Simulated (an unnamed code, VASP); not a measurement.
In in VASP and in the unnamed code

```
In
1.0
    -1.71774    1.71774    2.33636
     1.71774   -1.71774    2.33636
     1.67248    1.67248   -2.33636
In
1
Direct
  0.00000 0.00000 0.00000
```

Change from the starting cell: engineering shear strain xy -0.0267, normal strain along z -0.0233.

Alike in both runs: task single point; functional PBE; k mesh 18 × 18 × 18; occupations gaussian, width 0.15 eV; no spin polarisation.

```csv
,VASP,unnamed code
version,VASP 6.6.1,unnamed code
potentials or method,"VASP PAW PBE potentials, release 64 (In_d)","scalar-relativistic, plane waves, PAW"
plane-wave cutoff (eV),520,420
valence electrons in the cell,13,13
```

```tsv
	VASP	unnamed code	unnamed code less VASP
gap on the k mesh at the Fermi level (eV)	none	none	-
pressure (GPa)	0.8	0.9	+0.06
traceless stress, the component that is largest in VASP (GPa)	0.21	0.21	-0.002
```

A gap of «none» marks a metal or a gap that the smearing closes. The functional is the same, so the differences come from potentials, cutoffs and numerics.

How long it took:

- unnamed code: 15 s of wall time on 1 thread of an Arm Neoverse V1, started by `dft run input.yaml --threads 1 --pin off --max-ram 2048MiB --backend cpu --events-out ev --progress --plain --runs-dir out`.

Each run was timed once on a host shared with other jobs, which can slow it. A time includes anything else that the run computed. The unnamed code was a development build. These times show the scale of the cost.
